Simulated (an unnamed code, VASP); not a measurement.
# Two plane-wave programs on NiO

Contents of INCAR:

```
SYSTEM = NiO
ALGO     = Normal         ! electronic algorithm
EDIFF    = 1E-6           ! SCF threshold, eV
ENCUT    = 700            ! plane-wave cutoff, eV
GGA_COMPAT= .False.      
ISIF     = 2              ! what is computed and relaxed
ISMEAR   = 0              ! smearing method
ISPIN    = 2              ! spin polarisation
LASPH    = .True.         ! aspherical terms in the spheres
LCHARG   = .False.        ! write CHGCAR
LDAU     = .True.         ! DFT+U
LDAUJ    = 0 0          
LDAUL    = 2 -1           ! shell
LDAUPRINT= 1            
LDAUTYPE = 2            
LDAUU    = 6.2 0          ! U, eV
LMAXMIX  = 4              ! l up to which the mixer works
LORBIT   = 11             ! projections on sites
LREAL    = .False.        ! projectors in reciprocal space
LWAVE    = .False.        ! write WAVECAR
MAGMOM   = 1.86 0.26      ! initial moments
NBANDS   = 23             ! bands
NELM     = 200            ! most SCF steps
PREC     = Accurate       ! precision mode
SIGMA    = 0.05           ! smearing width, eV
```

The input KPOINTS:

```
k-points
0
Gamma
  10 10 10
  0 0 0
```

POSCAR

```
NiO
1.0
    0.0000000000      2.0986655543      2.0986655543
    2.0986655543      0.0000000000      2.0986655543
    2.0986655543      2.0986655543      0.0000000000
Ni O
1 1
Direct
    0.0000000000      0.0000000000      0.0000000000
    0.5000000000      0.5000000000      0.5000000000
```

Input for the unnamed code:

```yaml
crystal:
  lattice:
    - [0.0, 2.0986655543, 2.0986655543]
    - [2.0986655543, 0.0, 2.0986655543]
    - [2.0986655543, 2.0986655543, 0.0]
  atoms:
    - { symbol: Ni, position: [0.0, 0.0, 0.0], spin: 1.85 }
    - { symbol: O, position: [0.5, 0.5, 0.5] }
basis:
  ecutwfc: 420
  ecutrho_ratio: 4
kpoints:
  mp_grid: { grid: [10, 10, 10] }
hamiltonian:
  xc: lda
  hubbard:
    sites:
      - { species: Ni, l: d, u_eff: 6.2, starting_ns: start.occupation_matrices }
    ns_hold: { iters: 6 }
scf:
  occupations: { method: gaussian, width: 0.05 }
  lower_state_search: "off"
output:
  forces: true
  stress: true
  eigenvalues: true
  populations: true
  hubbard: { sites: [{ species: Ni, l: d }] }
magnetization:
  spin_polarized: true
```

Alike in both runs: task single point; functional LDA; k mesh 10 × 10 × 10; occupations gaussian, width 0.05 eV; collinear spin; Hubbard terms Ni d U = 6.2 eV.

|  | VASP | unnamed code |
| --- | --- | --- |
| version | VASP 6.6.1 | unnamed code |
| potentials or method | VASP PAW LDA potentials, release 64 (Ni_sv_GW, O) | scalar-relativistic, plane waves, PAW |
| plane-wave cutoff (eV) | 700 | 420 |
| valence electrons in the cell | 24 | 24 |

VASP gave:

| Property | Result |
| --- | --- |
| gap on the k mesh at the Fermi level (eV) | 1.98 |
| least direct gap on the mesh (eV) | 2.70 |
| pressure (GPa) | -10.8 |
| net moment per atom (μB) | 1.00 |
| size of the moment on the site where the two differ most (μB) | 1.76 |

Estimate the unnamed code's values.

gap on the k mesh at the Fermi level (eV): 1.60; least direct gap on the mesh (eV): 2.28; pressure (GPa): -8.3; net moment per atom (μB): 1.00; size of the moment on the site where the two differ most (μB): 1.69.

LDA's correlation is that of Perdew and Zunger in VASP and of Perdew and Wang (1992) in the unnamed code. Site moments also hang on the region over which each program counts them. The programs project onto different local orbitals, so the same U acts differently, and such runs can settle in different states.

Cost of the runs:

|  | unnamed code | VASP |
| --- | --- | --- |
| wall time | 1.6 s | not given |
| run on | 4 threads | 1 core |
| processor | Arm Neoverse V1 | AMD EPYC 7R43 (Zen 3) |
| launch command | `dft run input.yaml --threads 4 --pin off --max-ram 8192MiB --backend cpu --events-out ev --progress --plain --runs-dir out` | `mpirun -np 1 vasp_std > vasp.out` |

Each run was timed once on a host shared with other jobs, which can slow it. A time includes anything else that the run computed. The unnamed code was a development build.
